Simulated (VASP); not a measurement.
# PbCSeS4 (a cell with a defect) in VASP: single point with PBE

Aim: the single point of PbCSeS4 (a cell with a defect) with PBE.

All numbers are computed with VASP 6.6.1; they aren't measurements. Logs are shortened: lines on timing, memory, paths and dates and some standing lists are left out, and cuts for length are marked.

## (1) The cell of the first run

The cell holds a defect, 7 atoms: a = 4.587 Å, b = 9.007 Å, c = 8.484 Å, α = 95.13°, β = 105.76°, γ = 75.25°.

## (2) Single point, PBE, collinear spin

The input, INCAR:

```
SYSTEM = PbCSeS4
  ALGO = Normal
  EDIFF = 1E-7
  ENCUT = 520
  GGA = PE
  ISIF = 2
  ISMEAR = -1
  ISPIN = 2
  LASPH = .TRUE.
  LCHARG = .FALSE.
  LORBIT = 11
  LREAL = .FALSE.
  LWAVE = .FALSE.
  MAGMOM = -0.02 0.48 0.66 0.69 0.19 1.34 -0.71
  NBANDS = 37
  NELECT = 49.0
  NELM = 150
  PREC = Accurate
  SIGMA = 0.1
```

The input, KPOINTS:

```
Automatic mesh
0
Gamma
  4 2 3
  0.5 0 0
```

The input, POSCAR:

```
PbCSeS4
1.0
   -0.0021670000     -0.0021900000      4.5867850000
    6.0926920000     -6.2248970000      2.2934230000
    5.7092790000      5.8393190000     -2.2991680000
Pb S C Se
1 4 1 1
Direct
    0.9783060000      0.9817620000      0.0064220000
    0.4213760000      0.0173820000      0.2612930000
    0.5536080000      0.2680660000      0.9862150000
    0.1333410000      0.9725990000      0.7099790000
    0.8610140000      0.7276590000      0.0084580000
    0.7508510000      0.4955350000      0.4912260000
    0.1030650000      0.4538200000      0.2664700000
```

Potentials or basis: VASP PAW PBE potentials, release 64 (Pb_d, S, C, Se).

On the command line:

```console
> cat potpaw_PBE.64/Pb_d/POTCAR potpaw_PBE.64/S/POTCAR potpaw_PBE.64/C/POTCAR potpaw_PBE.64/Se/POTCAR > POTCAR
> mpirun -np 1 vasp_std > vasp.out
```

OUTCAR:

```text
SYSTEM = PbCSeS4
   EDIFF = 1E-7
   ENCUT = 520
   GGA = PE
   ISIF = 2
   ISMEAR = -1
   ISPIN = 2
   LASPH = .TRUE.
   LORBIT = 11
   LREAL = .FALSE.
   NELECT = 49.0
   NELM = 150
   PREC = Accurate

 ion  position               nearest neighbor table
   1  0.978  0.982  0.006-   5 2.48   2 2.59   4 2.78   3 2.80
   2  0.421  0.017  0.261-   1 2.59
   3  0.554  0.268  0.986-   1 2.80
   4  0.133  0.973  0.710-   1 2.78
   5  0.861  0.728  0.008-   1 2.48
   6  0.751  0.496  0.491-
   7  0.103  0.454  0.266-

  LATTYP: Found a triclinic cell.
 ALAT       =    10.6845772741
 B/A-ratio  =     0.4292903610
 C/A-ratio  =     1.1051695313
 COS(alpha) =     0.0009431249
 COS(beta)  =     0.5167266435
 COS(gamma) =     0.6449893793

  Lattice vectors:

 A1 = (  -5.7114460000,  -5.8415090000,   6.8859530000)
 A2 = (  -0.0021670000,  -0.0021900000,   4.5867850000)
 A3 = ( -11.8019710000,   0.3855780000,   0.0057450000)

Analysis of symmetry for initial positions (statically):
=====================================================================
 Subroutine PRICEL returns:
 Original cell was already a primitive cell.

 Routine SETGRP: Setting up the symmetry group for a
 triclinic supercell.

 Subroutine GETGRP returns: Found  1 space group operations
 (whereof  1 operations were pure point group operations)
 out of a pool of  2 trial point group operations.

The static configuration has the point symmetry C_1 .

Analysis of symmetry for dynamics (positions and initial velocities):
=====================================================================
 Subroutine PRICEL returns:
 Original cell was already a primitive cell.

 Routine SETGRP: Setting up the symmetry group for a
 triclinic supercell.

 Subroutine GETGRP returns: Found  1 space group operations
 (whereof  1 operations were pure point group operations)
 out of a pool of  2 trial point group operations.

The dynamic configuration has the point symmetry C_1 .

Analysis of structural, dynamic, and magnetic symmetry:
=====================================================================
 Subroutine PRICEL returns:
 Original cell was already a primitive cell.

 Routine SETGRP: Setting up the symmetry group for a
 triclinic supercell.

 Subroutine GETGRP returns: Found  1 space group operations
 (whereof  1 operations were pure point group operations)
 out of a pool of  2 trial point group operations.

The overall configuration has the point symmetry C_1 .

 Subroutine INISYM returns: Found  1 space group operations
 (whereof  1 operations are pure point group operations),
 and found     1 'primitive' translations

----------------------------------------------------------------------------------------

                                     Primitive cell

  volume of cell :     326.1363

  direct lattice vectors                    reciprocal lattice vectors
    -0.002167000 -0.002190000  4.586785000     0.002821076  0.083099953  0.218058641
     6.092692000 -6.224897000  2.293423000     0.082108808 -0.080280086  0.000000461
     5.709279000  5.839319000 -2.299168000     0.087531620  0.085702926  0.000082273

  length of vectors
     4.586786035  9.007220855  8.484084310     0.233373374  0.114833569  0.122502174

  position of ions in fractional coordinates (direct lattice)
     0.978306000  0.981762000  0.006422000
     0.421376000  0.017382000  0.261293000
     0.553608000  0.268066000  0.986215000
     0.133341000  0.972599000  0.709979000
     0.861014000  0.727659000  0.008458000
     0.750851000  0.495535000  0.491226000
     0.103065000  0.453820000  0.266470000

  ion indices of the primitive-cell ions
   primitive index   ion index
                 1           1
                 2           2
                 3           3
                 4           4
                 5           5
                 6           6
                 7           7

----------------------------------------------------------------------------------------

 KPOINTS: Automatic mesh

Automatic generation of k-mesh.
 Grid dimensions read from file:
 generate k-points for:    4    2    3

 Generating k-lattice:

  Cartesian coordinates                     Fractional coordinates (reciprocal lattice)
     0.000705269  0.020774988  0.054514660     0.250000000  0.000000000  0.000000000
     0.041054404 -0.040140043  0.000000231    -0.000000000  0.500000000 -0.000000000
     0.029177207  0.028567642  0.000027424     0.000000000  0.000000000  0.333333333

  Length of vectors
     0.058343343  0.057416784  0.040834058

  Shift w.r.t. Gamma in fractional coordinates (k-lattice)
     0.500000000  0.000000000  0.000000000

 Subroutine IBZKPT returns following result:
 ===========================================

 Found     12 irreducible k-points:

 Following reciprocal coordinates:
            Coordinates               Weight
  0.125000  0.000000  0.000000      2.000000
  0.375000  0.000000 -0.000000      2.000000
  0.125000  0.500000  0.000000      2.000000
  0.375000  0.500000  0.000000      2.000000
  0.125000 -0.000000  0.333333      2.000000
  0.375000  0.000000  0.333333      2.000000
 -0.375000  0.000000  0.333333      2.000000
 -0.125000 -0.000000  0.333333      2.000000
  0.125000  0.500000  0.333333      2.000000
  0.375000  0.500000  0.333333      2.000000
 -0.375000  0.500000  0.333333      2.000000
 -0.125000  0.500000  0.333333      2.000000
   k-points           NKPTS =     12   k-points in BZ     NKDIM =     12   number of bands    NBANDS=     37
   number of dos      NEDOS =    301   number of ions     NIONS =      7
   total plane-waves  NPLWV = 161280
   dimension x,y,z NGX =    36 NGY =   70 NGZ =   64
   dimension x,y,z NGXF=    72 NGYF=  140 NGZF=  128
   ions per type =               1   4   1   1
   NGX,Y,Z   is equivalent  to a cutoff of  13.05, 12.92, 12.54 a.u.
   NGXF,Y,Z  is equivalent  to a cutoff of  26.10, 25.84, 25.08 a.u.
 SYSTEM =  PbCSeS4
   PREC   = accura    normal or accurate (medium, high low for compatibility)
   ISTART =      0    job   : 0-new  1-cont  2-samecut
   ICHARG =      2    charge: 1-file 2-atom 10-const
   ISPIN  =      2    spin polarized calculation?
   LNONCOLLINEAR =      F non collinear calculations
   LSORBIT =      F    spin-orbit coupling
   LASPH  =      T    aspherical Exc in radial PAW
   ENCUT  =  520.0 eV  38.22 Ry    6.18 a.u.   8.53 16.75 15.77*2*pi/ulx,y,z
   NELM   =    150;   NELMIN=  2; NELMDL= -5     # of ELM steps
   EDIFF  = 0.1E-06   stopping-criterion for ELM
   LREAL  =      F    real-space projection
   EDIFFG = 0.1E-05   stopping-criterion for IOM
   NSW    =      0    number of steps for IOM
   IBRION =     -1    ionic relax: 0-MD 1-quasi-New 2-CG
   NFREE  =      0    steps in history (QN), initial steepest desc. (CG)
   ISIF   =      2    stress and relaxation
   ISYM   =      2    0-nonsym 1-usesym 2-fastsym
   POTIM  = 0.5000    time-step for ionic-motion
   TEBEG  =    0.0;   TEEND  =   0.0 temperature during run
   PSTRESS=    0.0 pullay stress
   NELECT =      49.0000    total number of electrons
   NUPDOWN=      -1.0000    fix difference up-down
   EMIN   =  10.00;   EMAX   =-10.00  energy-range for DOS
   EFERMI =   0.00;   METHOD = LEGACY
   ISMEAR =    -1;   SIGMA  =   0.10  broadening in eV -4-tet -1-fermi 0-gaus
   EFERMI_NEDOS =   21; number of points for ismear=-14 and -15
   IALGO  =     38    algorithm
   IMIX   =      4    mixing-type and parameters
     AMIX     =   0.40;   BMIX     =  1.00
     AMIX_MAG =   1.60;   BMIX_MAG =  1.00
  volume/ion in A,a.u.               =      46.59       314.41
  Fermi-wavevector in a.u.,A,eV,Ry     =   0.870310  1.644647 10.305582  0.757439
  Thomas-Fermi vector in A             =   1.989257
   LORBIT       =     11    0 simple, 1 ext, 2 COOP (PROOUT), +10 PAW based schemes
   GGA     = PE    functional components
   LHFCALC =     F    Hartree Fock is set to
   AEXX    =    0.0000 exact exchange contribution
   IVDW    =     0    specifies the selected vdW correction
   LEPSILON=     F    determine dielectric tensor
   LRPA    =     F    only Hartree local field effects (RPA)
 spin polarized calculation
  energy-cutoff  :      520.00
  volume of cell :      326.14
 maximum number of plane-waves:      8801
 NGX is ok and might be reduce to    36
   NGX = 17   NGY = 33   NGZ = 31

 number of electron      49.0000001 magnetization       3.0235787

 Free energy of the ion-electron system (eV)
  ---------------------------------------------------
  ext. energy  EPLUGINS =         0.00000000
  ---------------------------------------------------
  free energy    TOTEN  =       -20.98098354 eV

  energy without entropy =      -20.74590054  energy(sigma->0) =      -20.86344204

 E-fermi :  -1.4596     XC(G=0):  -6.3183

 val. band max:       -1.4676294036   @ k =  -0.1250   0.5000   0.3333
 cond. band min:      -1.4583981415   @ k =   0.1250   0.0000   0.0000
 fundamental gap:      0.0092312621
 Fermi energy:        -1.4596101911

 spin component 1

 k-point     1 :       0.1250    0.0000    0.0000
  band No.  band energies     occupation
      1     -18.0252      1.00000
      2     -17.9484      1.00000
      3     -17.9003      1.00000
      4     -17.8766      1.00000
      5     -17.8297      1.00000
      6     -13.5628      1.00000
[... 28 lines left out ...]
     35       5.3316      0.00000
     36       5.4767      0.00000

 k-point     2 :       0.3750    0.0000   -0.0000
  band No.  band energies     occupation
      1     -18.0275      1.00000
      2     -17.9576      1.00000
      3     -17.9034      1.00000
      4     -17.8656      1.00000
      5     -17.8292      1.00000
      6     -13.2969      1.00000
[... 28 lines left out ...]
     35       5.5536      0.00000
     36       5.8324      0.00000
[... 349 lines left out ...]
     35       5.4346      0.00000
     36       5.7236      0.00000

 k-point    12 :      -0.1250    0.5000    0.3333
  band No.  band energies     occupation
      1     -18.0252      1.00000
      2     -17.9485      1.00000
      3     -17.9003      1.00000
      4     -17.8766      1.00000
      5     -17.8297      1.00000
      6     -13.4999      1.00000
[... 28 lines left out ...]
     35       4.8681      0.00000
     36       5.5059      0.00000
 Fermi energy:        -1.4596101911

 spin component 2

 k-point     1 :       0.1250    0.0000    0.0000
  band No.  band energies     occupation
      1     -18.0311      1.00000
      2     -17.9544      1.00000
      3     -17.9067      1.00000
      4     -17.8859      1.00000
      5     -17.8394      1.00000
      6     -13.6867      1.00000
[... 28 lines left out ...]
     35       5.5227      0.00000
     36       5.7578      0.00000

 k-point     2 :       0.3750    0.0000   -0.0000
  band No.  band energies     occupation
      1     -18.0333      1.00000
      2     -17.9628      1.00000
      3     -17.9095      1.00000
      4     -17.8747      1.00000
      5     -17.8389      1.00000
      6     -13.5962      1.00000
[... 28 lines left out ...]
     35       5.7470      0.00000
     36       6.0098      0.00000
[... 349 lines left out ...]
     35       5.6464      0.00000
     36       5.8839      0.00000

 k-point    12 :      -0.1250    0.5000    0.3333
  band No.  band energies     occupation
      1     -18.0310      1.00000
      2     -17.9544      1.00000
      3     -17.9067      1.00000
      4     -17.8859      1.00000
      5     -17.8394      1.00000
      6     -13.6603      1.00000
[... 28 lines left out ...]
     35       5.1221      0.00000
     36       5.6435      0.00000
 [bands above 36 left out]

------------------------ aborting loop because EDIFF is reached ----------------------------------------

  FORCE on cell =-STRESS in cart. coord.  units (eV):
  Direction    XX          YY          ZZ          XY          YZ          ZX
  --------------------------------------------------------------------------------------
  -------------------------------------------------------------------------------------
  Total       -3.3530999     -3.8298728     -4.6256951     -1.6498616      0.4826793      1.9572924
  in kB      -16.4724382    -18.8146328    -22.7241892     -8.1051102      2.3712103      9.6153943
  external PRESSURE =     -19.3370867 kB  Pullay stress =       0.0000000 kB

 VOLUME and BASIS-vectors are now :
 -----------------------------------------------------------------------------
  energy-cutoff  :      520.00
  volume of cell :      326.14
      direct lattice vectors                 reciprocal lattice vectors
    -0.002167000 -0.002190000  4.586785000     0.002821076  0.083099953  0.218058641
     6.092692000 -6.224897000  2.293423000     0.082108808 -0.080280086  0.000000461
     5.709279000  5.839319000 -2.299168000     0.087531620  0.085702926  0.000082273

 POSITION                                       TOTAL-FORCE (eV/Angst)
 -----------------------------------------------------------------------------------
      6.01612     -6.07601      6.72411         0.396869     -0.978983      0.502248
      1.59678      1.41665      1.37187        -0.294992     -0.670961     -0.100531
      7.26262      4.08893      0.88660        -0.647421      1.028132      0.248965
      9.97893     -1.90883      1.20983         0.938730      0.775637     -0.269976
      4.47983     -4.48210      5.59867        -0.074805      0.351571     -0.369823
      5.82206     -0.21787      3.45105        -1.490332     -1.065858      0.751346
      4.28611     -1.26921      0.90088         1.171952      0.560463     -0.762229
 -----------------------------------------------------------------------------------
    total drift:                                0.000378      0.000614     -0.000066

  FREE ENERGIE OF THE ION-ELECTRON SYSTEM (eV)
  ---------------------------------------------------
  free  energy   TOTEN  =       -20.9809835352 eV

  energy  without entropy=      -20.7459005434  energy(sigma->0) =      -20.86344204

 total charge

# of ion       s       p       d       tot
------------------------------------------
    1        1.253   0.757   9.872  11.882
    2        1.381   2.212   0.000   3.593
    3        1.387   2.168   0.000   3.555
    4        1.382   2.186   0.000   3.568
    5        1.383   2.223   0.000   3.606
    6        1.050   0.933   0.000   1.983
    7        1.518   2.031   0.007   3.555
--------------------------------------------------
tot          9.354  12.509   9.879  31.743

 magnetization (x)

# of ion       s       p       d       tot
------------------------------------------
    1       -0.007  -0.028   0.001  -0.033
    2        0.009   0.358   0.000   0.368
    3        0.011   0.458   0.000   0.469
    4        0.012   0.478   0.000   0.490
    5        0.000   0.150   0.000   0.150
    6        0.022   0.718   0.000   0.739
    7       -0.009  -0.574   0.002  -0.581
--------------------------------------------------
tot          0.039   1.561   0.003   1.603
```

It took 4.8 min on 1 thread of Intel Xeon 6975P-C (Granite Rapids), shared host; peak memory 0.67 GiB.

What came out:

```
Free energy                                           : -20.9810 eV
Largest force                                         : 1.980 eV/Å
Net moment                                            : 3.02 μB per cell
Site moments                                          : Pb -0.03; S +0.37, +0.47, +0.49, +0.15; C +0.74; Se -0.58 μB
Valence electrons inside the program's atomic spheres : Pb 11.88; S 3.59, 3.56, 3.57, 3.61; C 1.98; Se 3.56
```

Forces in eV/Å, atoms in the order of the input:
```
Pb   0.397 -0.979  0.502
S   -0.295 -0.671 -0.101
S   -0.647  1.028  0.249
S    0.939  0.776 -0.270
S   -0.075  0.352 -0.370
C   -1.490 -1.066  0.751
Se   1.172  0.560 -0.762
```

Caveat: the k points lie up to 0.37 Å⁻¹ apart; the cell carries a net charge on a neutralising background, which shifts energy and pressure; the cell is charged against a uniform background, so pressure and absolute levels hang on convention; spin-orbit coupling is left out, which moves the levels of the heavy elements.
